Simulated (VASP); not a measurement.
Set up this calculation in VASP 6.6.1, as the native input.

| Quantity | Value |
| --- | --- |
| Task | relaxation of the atoms |
| Functional | PBEsol |
| Potentials or basis | VASP PAW PBE potentials, release 64 (Zn, Se) |
| Cutoff | 450 eV |
| k mesh | 8 × 8 × 8 |
| Occupations | gaussian, width 0.02 eV |
| Spin | no spin polarisation |
| Dipole correction | no |
| Further INCAR settings | ALGO = Normal; EDIFF = 1e-07; IBRION = 2; EDIFFG = -0.002; NSW = 60 |

The structure of ZnSe lies in POSCAR:

```
ZnSe
1.0
   -0.0238500586      2.8210191287      2.8448691873
    2.8210191287     -0.0238500586      2.8448691873
    2.7971690701      2.7971690701      0.0000000000
Zn Se
1 1
Direct
   -0.0013414996     -0.0013414996      0.0013414996
    0.2513414996      0.2513414996      0.2486585004
```

This cell differs from its parent crystal: strained cell.

One way to write it, as run:

INCAR

```
  PREC = Accurate
  ENCUT = 450
  EDIFF = 1E-7
  ISMEAR = 0
  SIGMA = 0.02
  LREAL = False
  LASPH = True
  NELM = 120
  ALGO = Normal
  ISIF = 2
  LWAVE = False
  LCHARG = False
  GGA = PS
  IBRION = 2
  NSW = 60
  EDIFFG = -0.002
  GGA_COMPAT = False
  NELMIN = 4
```

KPOINTS

```
Automatic mesh
0
Gamma
  8 8 8
```

Potentials or basis: VASP PAW PBE potentials, release 64 (Zn, Se).

The run is started by

```console
$ cat potpaw_PBE.64/Zn/POTCAR potpaw_PBE.64/Se/POTCAR > POTCAR
$ mpirun -np 1 vasp_std > vasp.out
```

It gave:

```yaml
Energy_gained_by_relaxing: 0.0 meV/atom
Ionic_steps: 3
Pressure_after_relaxing: -0.7 GPa
Band_gap_on_the_k_mesh: 1.13 eV
```

Caveat: the cell differs from its parent crystal (strained cell); the PAW data sets were made with another functional, which shifts forces and pressure a little.

Wall time 72 s on 1 thread of Intel Xeon 8259CL, on a shared host, peak memory 0.19 GiB.
